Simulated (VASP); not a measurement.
# Si6I (Pm-3m) in VASP: single point with PBE

Aim: the single point of Si6I with PBE.

Everything below comes from runs of VASP 6.6.1. Logs are shortened: lines on timing, memory, paths and dates and some standing lists are left out, and cuts for length are marked.

**1. The cell of the first run**

It takes space group Pm-3m (No. 221, cubic). Conventional cell: a = 5.171 Å, b = 5.171 Å, c = 5.171 Å, α = 90.00°, β = 90.00°, γ = 90.00°. I (site symmetry m-3m) has 24 Si at 3.80 Å and 6 I at 5.17 Å within 5.2 Å. Within 2.7 Å of Si (site symmetry 4mm) lie 5 Si at 2.05 to 2.21 Å.

**2. Single point, PBE**

POSCAR

```
Si6I
1.0
    5.1706490000      0.0000000000      0.0000000000
    0.0000000000      5.1706490000      0.0000000000
    0.0000000000      0.0000000000      5.1706490000
I Si
1 6
Direct
    0.5000000000      0.5000000000      0.5000000000
    0.0000000000      0.0000000000      0.3019000000
    0.0000000000      0.0000000000      0.6981000000
    0.3019000000      0.0000000000      0.0000000000
    0.6981000000      0.0000000000      0.0000000000
    0.0000000000      0.3019000000      0.0000000000
    0.0000000000      0.6981000000      0.0000000000
```

INCAR.step1

```
SYSTEM = Si6I
ALGO = Normal
EDIFF = 1E-6
ENCUT = 400
GGA = PE
GGA_COMPAT = .FALSE.
ISIF = 2
ISMEAR = 1
LASPH = .TRUE.
LCHARG = .TRUE.
LORBIT = 11
LREAL = .FALSE.
LWAVE = .FALSE.
NBANDS = 24
NEDOS = 2001
NELM = 120
PREC = Accurate
SIGMA = 0.0307
```

KPOINTS.step1

```
k-points
0
G
  5 5 5
  0 0 0
```

INCAR.step2

```
SYSTEM = Si6I
ALGO = Normal
EDIFF = 1E-6
ENCUT = 400
GGA = PE
GGA_COMPAT = .FALSE.
ICHARG = 11
ISIF = 2
ISMEAR = -5
LASPH = .TRUE.
LCHARG = .FALSE.
LORBIT = 10
LREAL = .FALSE.
LWAVE = .FALSE.
NBANDS = 24
NEDOS = 1001
NELM = 120
PREC = Accurate
SIGMA = 0.0307
```

KPOINTS.step2

```
k-points
0
G
  8 8 8
  0 0 0
```

Potentials or basis: VASP PAW PBE potentials, release 64 (I, Si).

On the command line:

```bash
> cat potpaw_PBE.64/I/POTCAR potpaw_PBE.64/Si/POTCAR > POTCAR
> cp INCAR.step1 INCAR
> cp KPOINTS.step1 KPOINTS
> mpirun -np 1 vasp_std > vasp.out
> cp INCAR.step2 INCAR
> cp KPOINTS.step2 KPOINTS
> mpirun -np 1 vasp_std > vasp.out
```

OUTCAR:

```text
SYSTEM = Si6I
   EDIFF = 1E-6
   ENCUT = 400
   GGA = PE
   ICHARG = 11
   ISIF = 2
   ISMEAR = -5
   LASPH = .TRUE.
   LORBIT = 10
   LREAL = .FALSE.
   NELM = 120
   PREC = Accurate

 ion  position               nearest neighbor table
   1  0.500  0.500  0.500-
   2  0.000  0.000  0.302-   3 2.05   4 2.21   5 2.21   6 2.21   7 2.21   3 3.12
   3  0.000  0.000  0.698-   2 2.05   4 2.21   5 2.21   6 2.21   7 2.21   2 3.12
   4  0.302  0.000  0.000-   5 2.05   3 2.21   2 2.21   6 2.21   7 2.21   5 3.12
   5  0.698  0.000  0.000-   4 2.05   3 2.21   2 2.21   6 2.21   7 2.21   4 3.12
   6  0.000  0.302  0.000-   7 2.05   3 2.21   4 2.21   5 2.21   2 2.21   7 3.12
   7  0.000  0.698  0.000-   6 2.05   3 2.21   4 2.21   5 2.21   2 2.21   6 3.12

  LATTYP: Found a simple cubic cell.
 ALAT       =     5.1706490000

  Lattice vectors:

 A1 = (   5.1706490000,   0.0000000000,   0.0000000000)
 A2 = (   0.0000000000,   5.1706490000,   0.0000000000)
 A3 = (   0.0000000000,   0.0000000000,   5.1706490000)

Analysis of symmetry for initial positions (statically):
=====================================================================
 Subroutine PRICEL returns:
 Original cell was already a primitive cell.

 Routine SETGRP: Setting up the symmetry group for a
 simple cubic supercell.

 Subroutine GETGRP returns: Found 48 space group operations
 (whereof 48 operations were pure point group operations)
 out of a pool of 48 trial point group operations.

The static configuration has the point symmetry O_h .

Analysis of symmetry for dynamics (positions and initial velocities):
=====================================================================
 Subroutine PRICEL returns:
 Original cell was already a primitive cell.

 Routine SETGRP: Setting up the symmetry group for a
 simple cubic supercell.

 Subroutine GETGRP returns: Found 48 space group operations
 (whereof 48 operations were pure point group operations)
 out of a pool of 48 trial point group operations.

The dynamic configuration has the point symmetry O_h .

 Subroutine INISYM returns: Found 48 space group operations
 (whereof 48 operations are pure point group operations),
 and found     1 'primitive' translations

----------------------------------------------------------------------------------------

                                     Primitive cell

  volume of cell :     138.2405
[... 110 lines left out ...]
   TEBEG  =    0.0;   TEEND  =   0.0 temperature during run
   PSTRESS=    0.0 pullay stress
   NELECT =      31.0000    total number of electrons
   NUPDOWN=      -1.0000    fix difference up-down
   EMIN   =  10.00;   EMAX   =-10.00  energy-range for DOS
   EFERMI =   0.00;   METHOD = LEGACY
   ISMEAR =    -5;   SIGMA  =   0.03  broadening in eV -4-tet -1-fermi 0-gaus
   EFERMI_NEDOS =   21; number of points for ismear=-14 and -15
   IALGO  =     38    algorithm
   IMIX   =      4    mixing-type and parameters
     AMIX     =   0.40;   BMIX     =  1.00
     AMIX_MAG =   1.60;   BMIX_MAG =  1.00
  volume/ion in A,a.u.               =      19.75       133.27
  Fermi-wavevector in a.u.,A,eV,Ry     =   0.994604  1.879530 13.459397  0.989238
  Thomas-Fermi vector in A             =   2.126567
   LORBIT       =     10    0 simple, 1 ext, 2 COOP (PROOUT), +10 PAW based schemes
   GGA     = PE    functional components
   LHFCALC =     F    Hartree Fock is set to
   AEXX    =    0.0000 exact exchange contribution
   IVDW    =     0    specifies the selected vdW correction
   LEPSILON=     F    determine dielectric tensor
   LRPA    =     F    only Hartree local field effects (RPA)
 non-spin polarized calculation
 Fermi weights with tetrahedron method with Bloechl corrections
  energy-cutoff  :      400.00
  volume of cell :      138.24
 maximum number of plane-waves:      2535
 NGX is ok and might be reduce to    36

 number of electron      31.0000004 magnetization

 Free energy of the ion-electron system (eV)
  ---------------------------------------------------
  ext. energy  EPLUGINS =         0.00000000
  ---------------------------------------------------
  free energy    TOTEN  =       -25.25183819 eV

  energy without entropy =      -25.25183819  energy(sigma->0) =      -25.25183819

 E-fermi :   7.1100     XC(G=0):  -9.6695

 val. band max:        7.1515141467   @ k =   0.3750   0.3750   0.2500
 cond. band min:       6.9596556141   @ k =   0.5000   0.0000   0.0000
 fundamental gap:     -0.1918585326
 Fermi energy:         7.1099707481

 k-point     1 :       0.0000    0.0000    0.0000
  band No.  band energies     occupation
      1      -8.6707      2.00000
      2      -5.2813      2.00000
      3      -2.0181      2.00000
      4      -2.0181      2.00000
      5      -2.0181      2.00000
      6      -1.5463      2.00000
[... 637 lines left out ...]
     23      11.1902      0.00000
     24      11.7152      0.00000

 [... further k-points ...]
[... 5 lines left out ...]
  --------------------------------------------------------------------------------------
  -------------------------------------------------------------------------------------
  Total       24.3065611     24.3065611     24.3065611      0.0000000     -0.0000000      0.0000000
  in kB      281.7078375    281.7078375    281.7078375      0.0000000     -0.0000000      0.0000000
  external PRESSURE =     281.7078375 kB  Pullay stress =       0.0000000 kB

 VOLUME and BASIS-vectors are now :
 -----------------------------------------------------------------------------
  energy-cutoff  :      400.00
  volume of cell :      138.24
      direct lattice vectors                 reciprocal lattice vectors
     5.170649000  0.000000000  0.000000000     0.193399320  0.000000000  0.000000000
     0.000000000  5.170649000  0.000000000     0.000000000  0.193399320  0.000000000
     0.000000000  0.000000000  5.170649000     0.000000000  0.000000000  0.193399320

 POSITION                                       TOTAL-FORCE (eV/Angst)
 -----------------------------------------------------------------------------------
      2.58532      2.58532      2.58532         0.000000      0.000000      0.000000
      0.00000      0.00000      1.56102         0.000000      0.000000      0.934382
      0.00000      0.00000      3.60963        -0.000000      0.000000     -0.934382
      1.56102      0.00000      0.00000         0.934382     -0.000000      0.000000
      3.60963      0.00000      0.00000        -0.934382      0.000000      0.000000
      0.00000      1.56102      0.00000        -0.000000      0.934382      0.000000
      0.00000      3.60963      0.00000         0.000000     -0.934382      0.000000
 -----------------------------------------------------------------------------------
    total drift:                                0.000000      0.000000      0.000000

  FREE ENERGIE OF THE ION-ELECTRON SYSTEM (eV)
  ---------------------------------------------------
  free  energy   TOTEN  =       -25.2518381899 eV

  energy  without entropy=      -25.2518381899  energy(sigma->0) =      -25.25183819

 total charge

# of ion       s       p       d       tot
------------------------------------------
    1        1.515   2.726   0.015   4.257
    2        0.774   1.076   0.000   1.850
    3        0.774   1.076   0.000   1.850
    4        0.774   1.076   0.000   1.850
    5        0.774   1.076   0.000   1.850
    6        0.774   1.076   0.000   1.850
    7        0.774   1.076   0.000   1.850
--------------------------------------------------
tot          6.159   9.180   0.015  15.354
```

Wall time 72 s (1 thread of Intel Xeon 8481C, shared host); peak memory 0.22 GiB.

What came out:

```
Valence electrons inside the program's atomic spheres : I 4.26; Si 1.85
```

Caveat: spin-orbit coupling is left out, which moves the levels of the heavy elements; an odd number of electrons without spin polarisation forces a metal; a magnetic or distorted state may lie lower.
